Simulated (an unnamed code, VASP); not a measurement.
## Mg2O: VASP beside the unnamed code

```
Mg O
1.0
     2.80503    0.00000    0.00000
     0.00000    2.80503    0.00000
     0.00000    0.00000    5.39500
Mg O
2 1
Direct
  0.50000 0.50000 0.75595
  0.50000 0.50000 0.24405
  0.00000 0.00000 0.00000
```

Alike in both runs: functional PBE; k mesh 6 × 6 × 4; occupations gaussian, width 0.2 eV; no spin polarisation.

The unnamed code relaxed the structure, and its values are those at the end. VASP's run is a single point on that final structure, the one shown.

|  | VASP | unnamed code |
| --- | --- | --- |
| version | VASP 6.6.1 | unnamed code |
| potentials or method | VASP PAW PBE potentials, release 64 (Mg, O) | scalar-relativistic, plane waves, PAW |
| plane-wave cutoff (eV) | 600 | 420 |
| valence electrons in the cell | 10 | 26 |

The unnamed code gave:

* gap on the k mesh at the Fermi level (eV): none
* pressure (GPa): 0.0
* rms of the force components (eV/Å): 0.031

Problem. Estimate VASP's values.

Solution. gap on the k mesh at the Fermi level (eV): none; pressure (GPa): -0.4; rms of the force components (eV/Å): 0.028.

A gap of «none» marks a metal or a gap that the smearing closes. VASP's potentials hold 10 valence electrons a cell and the unnamed code's 26, so a difference there can come from the potentials and not from the codes.

The k mesh is coarse, so the values compare programs but aren't converged.

Cost of the runs:

|  | VASP | unnamed code |
| --- | --- | --- |
| wall time | not given | 30 s |
| run on | 1 core | 1 thread |
| processor | Intel Xeon 8259CL | Intel Xeon at 2.5 GHz (Skylake/Cascade Lake) |
| launch command | `mpirun -np 1 vasp_std > vasp.out` | `dft run input.yaml --threads 1 --pin off --max-ram 2560MiB --backend cpu --events-out ev --progress --plain --runs-dir out` |

Each run was timed once on a shared host, so it is rough. The unnamed code's time covers its whole relaxation, of 9 steps. The unnamed code was a development build. These times show the scale of the cost.
